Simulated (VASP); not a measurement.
# ZrS in VASP: a series of runs

Runs on ZrS. Level: r2SCAN. Tasks: single point.

All numbers are computed with VASP 6.6.1; they aren't measurements. Logs are shortened: lines on timing, memory, paths and dates and some standing lists are left out, and cuts for length are marked.

### 1 The cell of the first run

The cell holds a wire or tube with vacuum around it, 2 atoms: a = 9.000 Å, b = 9.300 Å, c = 4.702 Å, α = 90.00°, β = 90.00°, γ = 90.00°.

### 2 Single point, r2SCAN, collinear spin

Input file POSCAR:

```
ZrS
1.0
    9.0000000000      0.0000000000      0.0000000000
    0.0000000000      9.3000000000      0.0000000000
    0.0000000000      0.0000000000      4.7024361069
Zr S
1 1
Direct
    0.5000000000      0.5000000000      0.0000000000
    0.5000000000      0.5000000000      0.4650000000
```

Input file INCAR.step1:

```
SYSTEM = ZrS
PREC = Accurate
ENCUT = 520
ISMEAR = 0
SIGMA = 0.05
LREAL = .FALSE.
LASPH = .TRUE.
NELM = 150
ISPIN = 2
MAGMOM = 1.5 0.5
LMAXMIX = 4
NBANDS = 20
GGA = PE
ALGO = Normal
EDIFF = 1E-4
LWAVE = .TRUE.
LCHARG = .FALSE.
```

Input file INCAR.step2:

```
SYSTEM = ZrS
PREC = Accurate
ENCUT = 520
EDIFF = 1E-6
ISMEAR = 0
SIGMA = 0.05
LREAL = .FALSE.
LASPH = .TRUE.
NELM = 150
ALGO = Normal
ISIF = 2
LWAVE = .FALSE.
LCHARG = .FALSE.
ISPIN = 2
MAGMOM = 1.5 0.5
LORBIT = 11
LMAXMIX = 4
METAGGA = R2SCAN
LMIXTAU = .TRUE.
NBANDS = 20
ISTART = 1
```

Input file KPOINTS:

```
Automatic mesh
0
G
  1 1 14
  0 0 0
```

Potentials or basis: VASP PAW PBE potentials, release 64 (Zr_sv, S).

On the command line:

```console
$ cat potpaw_PBE.64/Zr_sv/POTCAR potpaw_PBE.64/S/POTCAR > POTCAR
$ cp INCAR.step1 INCAR
$ mpirun -np 1 vasp_std > vasp.out
$ cp INCAR.step2 INCAR
$ mpirun -np 1 vasp_std > vasp.out
```

OUTCAR:

```text
SYSTEM = ZrS
   PREC = Accurate
   ENCUT = 520
   EDIFF = 1E-6
   ISMEAR = 0
   LREAL = .FALSE.
   LASPH = .TRUE.
   NELM = 150
   ISIF = 2
   ISPIN = 2
   LORBIT = 11
   METAGGA = R2SCAN
   ISTART = 1

 ion  position               nearest neighbor table
   1  0.500  0.500  0.000-   2 2.19   2 2.52
   2  0.500  0.500  0.465-   1 2.19   1 2.52

  LATTYP: Found a simple orthorhombic cell.
 ALAT       =     4.7024361069
 B/A-ratio  =     1.9139016024
 C/A-ratio  =     1.9776983224

  Lattice vectors:

 A1 = (   0.0000000000,   0.0000000000,   4.7024361069)
 A2 = (   9.0000000000,   0.0000000000,   0.0000000000)
 A3 = (   0.0000000000,   9.3000000000,   0.0000000000)

Analysis of symmetry for initial positions (statically):
=====================================================================
 Subroutine PRICEL returns:
 Original cell was already a primitive cell.

 Routine SETGRP: Setting up the symmetry group for a
 simple orthorhombic supercell.

 Subroutine GETGRP returns: Found  4 space group operations
 (whereof  4 operations were pure point group operations)
 out of a pool of  8 trial point group operations.

The static configuration has the point symmetry C_2v.

Analysis of symmetry for dynamics (positions and initial velocities):
=====================================================================
 Subroutine PRICEL returns:
 Original cell was already a primitive cell.

 Routine SETGRP: Setting up the symmetry group for a
 simple orthorhombic supercell.

 Subroutine GETGRP returns: Found  4 space group operations
 (whereof  4 operations were pure point group operations)
 out of a pool of  8 trial point group operations.

The dynamic configuration has the point symmetry C_2v.

Analysis of structural, dynamic, and magnetic symmetry:
=====================================================================
 Subroutine PRICEL returns:
 Original cell was already a primitive cell.

 Routine SETGRP: Setting up the symmetry group for a
 simple orthorhombic supercell.

 Subroutine GETGRP returns: Found  4 space group operations
 (whereof  4 operations were pure point group operations)
 out of a pool of  8 trial point group operations.

The overall configuration has the point symmetry C_2v.

 Subroutine INISYM returns: Found  4 space group operations
 (whereof  4 operations are pure point group operations),
 and found     1 'primitive' translations

----------------------------------------------------------------------------------------

                                     Primitive cell

  volume of cell :     393.5939

  direct lattice vectors                    reciprocal lattice vectors
     9.000000000  0.000000000  0.000000000     0.111111111  0.000000000  0.000000000
     0.000000000  9.300000000  0.000000000     0.000000000  0.107526882  0.000000000
     0.000000000  0.000000000  4.702436107     0.000000000  0.000000000  0.212655734

  length of vectors
     9.000000000  9.300000000  4.702436107     0.111111111  0.107526882  0.212655734

  position of ions in fractional coordinates (direct lattice)
     0.500000000  0.500000000  0.000000000
     0.500000000  0.500000000  0.465000000

  ion indices of the primitive-cell ions
   primitive index   ion index
                 1           1
                 2           2

----------------------------------------------------------------------------------------

 KPOINTS: Automatic mesh

Automatic generation of k-mesh.
 Grid dimensions read from file:
 generate k-points for:    1    1   14

 Generating k-lattice:

  Cartesian coordinates                     Fractional coordinates (reciprocal lattice)
     0.111111111  0.000000000  0.000000000     1.000000000  0.000000000  0.000000000
     0.000000000  0.107526882  0.000000000     0.000000000  1.000000000  0.000000000
     0.000000000  0.000000000  0.015189695     0.000000000  0.000000000  0.071428571

  Length of vectors
     0.111111111  0.107526882  0.015189695

  Shift w.r.t. Gamma in fractional coordinates (k-lattice)
     0.000000000  0.000000000  0.000000000

 Subroutine IBZKPT returns following result:
 ===========================================

 Found      8 irreducible k-points:

 Following reciprocal coordinates:
            Coordinates               Weight
  0.000000  0.000000  0.000000      1.000000
  0.000000  0.000000  0.071429      2.000000
  0.000000  0.000000  0.142857      2.000000
  0.000000  0.000000  0.214286      2.000000
  0.000000  0.000000  0.285714      2.000000
  0.000000  0.000000  0.357143      2.000000
  0.000000  0.000000  0.428571      2.000000
  0.000000  0.000000  0.500000      1.000000
   k-points           NKPTS =      8   k-points in BZ     NKDIM =      8   number of bands    NBANDS=     20
   number of dos      NEDOS =    301   number of ions     NIONS =      2
   total plane-waves  NPLWV = 176400
   dimension x,y,z NGX =    70 NGY =   70 NGZ =   36
   dimension x,y,z NGXF=   140 NGYF=  140 NGZF=   72
   ions per type =               1   1
   NGX,Y,Z   is equivalent  to a cutoff of  12.93, 12.51, 12.73 a.u.
   NGXF,Y,Z  is equivalent  to a cutoff of  25.86, 25.03, 25.45 a.u.
 SYSTEM =  ZrS
   PREC   = accura    normal or accurate (medium, high low for compatibility)
   ISTART =      1    job   : 0-new  1-cont  2-samecut
   ICHARG =      0    charge: 1-file 2-atom 10-const
   ISPIN  =      2    spin polarized calculation?
   LNONCOLLINEAR =      F non collinear calculations
   LSORBIT =      F    spin-orbit coupling
   LASPH  =      T    aspherical Exc in radial PAW
   ENCUT  =  520.0 eV  38.22 Ry    6.18 a.u.  16.73 17.29  8.74*2*pi/ulx,y,z
   NELM   =    150;   NELMIN=  2; NELMDL=  0     # of ELM steps
   EDIFF  = 0.1E-05   stopping-criterion for ELM
   LREAL  =      F    real-space projection
   EDIFFG = 0.1E-04   stopping-criterion for IOM
   NSW    =      0    number of steps for IOM
   IBRION =     -1    ionic relax: 0-MD 1-quasi-New 2-CG
   NFREE  =      0    steps in history (QN), initial steepest desc. (CG)
   ISIF   =      2    stress and relaxation
   ISYM   =      2    0-nonsym 1-usesym 2-fastsym
   POTIM  = 0.5000    time-step for ionic-motion
   TEBEG  =    0.0;   TEEND  =   0.0 temperature during run
   PSTRESS=    0.0 pullay stress
   NELECT =      18.0000    total number of electrons
   NUPDOWN=      -1.0000    fix difference up-down
   EMIN   =  10.00;   EMAX   =-10.00  energy-range for DOS
   EFERMI =   0.00;   METHOD = LEGACY
   ISMEAR =     0;   SIGMA  =   0.05  broadening in eV -4-tet -1-fermi 0-gaus
   EFERMI_NEDOS =   21; number of points for ismear=-14 and -15
   IALGO  =     38    algorithm
   IMIX   =      4    mixing-type and parameters
     AMIX     =   0.40;   BMIX     =  1.00
     AMIX_MAG =   1.60;   BMIX_MAG =  1.00
  volume/ion in A,a.u.               =     196.80      1328.05
  Fermi-wavevector in a.u.,A,eV,Ry     =   0.585441  1.106322  4.663271  0.342741
  Thomas-Fermi vector in A             =   1.631531
   LORBIT       =     11    0 simple, 1 ext, 2 COOP (PROOUT), +10 PAW based schemes
   METAGGA = R2SCAN    functional components
   LHFCALC =     F    Hartree Fock is set to
   AEXX    =    0.0000 exact exchange contribution
   IVDW    =     0    specifies the selected vdW correction
   LEPSILON=     F    determine dielectric tensor
   LRPA    =     F    only Hartree local field effects (RPA)
 spin polarized calculation
 Gauss-broadening in eV      SIGMA  =   0.05
  energy-cutoff  :      520.00
  volume of cell :      393.59
 maximum number of plane-waves:     10635
 NGX is ok and might be reduce to    70

 number of electron      17.9999999 magnetization       1.9949516

 Free energy of the ion-electron system (eV)
  ---------------------------------------------------
  ext. energy  EPLUGINS =         0.00000000
  ---------------------------------------------------
  free energy    TOTEN  =       -29.52827268 eV

  energy without entropy =      -29.52827268  energy(sigma->0) =      -29.52827268

 E-fermi :  -2.7916     XC(G=0):  -2.2507

 val. band max:       -3.0956802399   @ k =   0.0000   0.0000   0.5000
 cond. band min:      -2.2411936359   @ k =   0.0000   0.0000   0.0000
 fundamental gap:      0.8544866040
 Fermi energy:        -2.7915681676

 spin component 1

 k-point     1 :       0.0000    0.0000    0.0000
  band No.  band energies     occupation
      1     -54.2373      1.00000
      2     -31.8303      1.00000
      3     -31.6937      1.00000
      4     -31.6932      1.00000
      5     -16.3326      1.00000
      6      -5.5729      1.00000
[... 12 lines left out ...]
     19       3.4925      0.00000
     20       3.5539      0.00000

 k-point     2 :       0.0000    0.0000    0.0714
  band No.  band energies     occupation
      1     -54.2372      1.00000
      2     -31.8330      1.00000
      3     -31.6936      1.00000
      4     -31.6931      1.00000
      5     -16.2916      1.00000
      6      -5.6263      1.00000
[... 12 lines left out ...]
     19       3.5143      0.00000
     20       3.5765      0.00000
[... 96 lines left out ...]
      2     -31.8823      1.00000
      3     -31.6924      1.00000
      4     -31.6919      1.00000
      5     -15.3998      1.00000
      6      -8.3386      1.00000
[... 12 lines left out ...]
     19       3.8758      0.00000
     20       3.9974      0.00000

 k-point     8 :       0.0000    0.0000    0.5000
  band No.  band energies     occupation
      1     -54.2363      1.00000
      2     -31.8850      1.00000
      3     -31.6924      1.00000
      4     -31.6918      1.00000
      5     -15.3394      1.00000
      6      -8.4775      1.00000
[... 12 lines left out ...]
     19       3.8837      0.00000
     20       3.9350      0.00000
 Fermi energy:        -2.7915681676

 spin component 2

 k-point     1 :       0.0000    0.0000    0.0000
  band No.  band energies     occupation
      1     -53.5240      1.00000
      2     -31.1734      1.00000
      3     -30.7027      1.00000
      4     -30.7015      1.00000
      5     -16.3797      1.00000
      6      -5.5720      1.00000
[... 12 lines left out ...]
     19       3.9232      0.00000
     20       3.9388      0.00000

 k-point     2 :       0.0000    0.0000    0.0714
  band No.  band energies     occupation
      1     -53.5239      1.00000
      2     -31.1764      1.00000
      3     -30.7026      1.00000
      4     -30.7014      1.00000
      5     -16.3392      1.00000
      6      -5.6193      1.00000
[... 12 lines left out ...]
     19       3.9531      0.00000
     20       3.9629      0.00000
[... 97 lines left out ...]
      3     -30.7011      1.00000
      4     -30.6999      1.00000
      5     -15.4692      1.00000
      6      -8.1218      1.00000
[... 12 lines left out ...]
     19       4.2172      0.00000
     20       4.3486      0.00000

 k-point     8 :       0.0000    0.0000    0.5000
  band No.  band energies     occupation
      1     -53.5229      1.00000
      2     -31.2346      1.00000
      3     -30.7011      1.00000
      4     -30.6999      1.00000
      5     -15.4111      1.00000
      6      -8.2562      1.00000
[... 12 lines left out ...]
     19       3.8821      0.00000
     20       4.2707      0.00000

------------------------ aborting loop because EDIFF is reached ----------------------------------------

  FORCE on cell =-STRESS in cart. coord.  units (eV):
  Direction    XX          YY          ZZ          XY          YZ          ZX
  --------------------------------------------------------------------------------------
  -------------------------------------------------------------------------------------
  Total       -0.0544542     -0.0315497      9.2062906      0.0000000      0.0000000      0.0000000
  in kB       -0.2216630     -0.1284274     37.4754539      0.0000000      0.0000000      0.0000000
  external PRESSURE =      12.3751211 kB  Pullay stress =       0.0000000 kB

 VOLUME and BASIS-vectors are now :
 -----------------------------------------------------------------------------
  energy-cutoff  :      520.00
  volume of cell :      393.59
      direct lattice vectors                 reciprocal lattice vectors
     9.000000000  0.000000000  0.000000000     0.111111111  0.000000000  0.000000000
     0.000000000  9.300000000  0.000000000     0.000000000  0.107526882  0.000000000
     0.000000000  0.000000000  4.702436107     0.000000000  0.000000000  0.212655734

 POSITION                                       TOTAL-FORCE (eV/Angst)
 -----------------------------------------------------------------------------------
      4.50000      4.65000      0.00000         0.000000      0.000000     -3.191589
      4.50000      4.65000      2.18663         0.000000      0.000000      3.191589
 -----------------------------------------------------------------------------------
    total drift:                                0.000000      0.000000     -0.001862

  FREE ENERGIE OF THE ION-ELECTRON SYSTEM (eV)
  ---------------------------------------------------
  free  energy   TOTEN  =       -29.5282726835 eV

  energy  without entropy=      -29.5282726835  energy(sigma->0) =      -29.52827268

 total charge

# of ion       s       p       d       tot
------------------------------------------
    1        2.206   5.956   1.662   9.825
    2        1.333   2.529   0.000   3.862
--------------------------------------------------
tot          3.539   8.485   1.662  13.687

 magnetization (x)

# of ion       s       p       d       tot
------------------------------------------
    1        0.115  -0.007   0.988   1.096
    2       -0.002  -0.061   0.000  -0.062
--------------------------------------------------
tot          0.114  -0.067   0.988   1.034
```

Wall time 28 min (1 thread of Intel Xeon 8259CL, shared host); peak memory 0.69 GiB.

Results:

```
Free energy                                           : -29.5283 eV
Largest force                                         : 3.192 eV/Å
Band gap on the k mesh                                : 0.85 eV (least direct gap 0.97 eV)
Net moment                                            : 1.99 μB per cell
Site moments                                          : Zr +1.10; S -0.06 μB
Valence electrons inside the program's atomic spheres : Zr 9.82; S 3.86
```

Forces in eV/Å, atoms in the order of the input:
```
Zr   0.000  0.000 -3.192
S    0.000  0.000  3.192
```

Levels at points of the mesh, in eV from the valence-band top:
Spin up:
| k point | band 6 | band 7 | band 8 | band 9 | band 10 | band 11 | band 12 | band 13 | band 14 | band 15 |
| --- | --- | --- | --- | --- | --- | --- | --- | --- | --- | --- |
| (0.00, 0.00, 0.00) | -2.48 | -2.48 | -2.08 | -0.36 | -0.11 | 0.85 | 0.85 | 1.36 | 3.81 | 4.08 |
| (0.00, 0.00, 0.50) | -5.38 | -3.26 | -3.26 | -0.02 | 0.00 | 1.52 | 3.47 | 3.49 | 4.00 | 4.00 |
Spin down:
```
           k point  band 6  band 7  band 8  band 9  band 10  band 11
(0.00, 0.00, 0.00)   -2.48   -2.48   -2.00    1.48     1.48     1.76
(0.00, 0.00, 0.50)   -5.16   -3.20   -3.20    2.45     2.47     3.19
```

Caveat: the PAW data sets were made with another functional, which shifts forces and pressure a little.

[end of part 1 of 2]
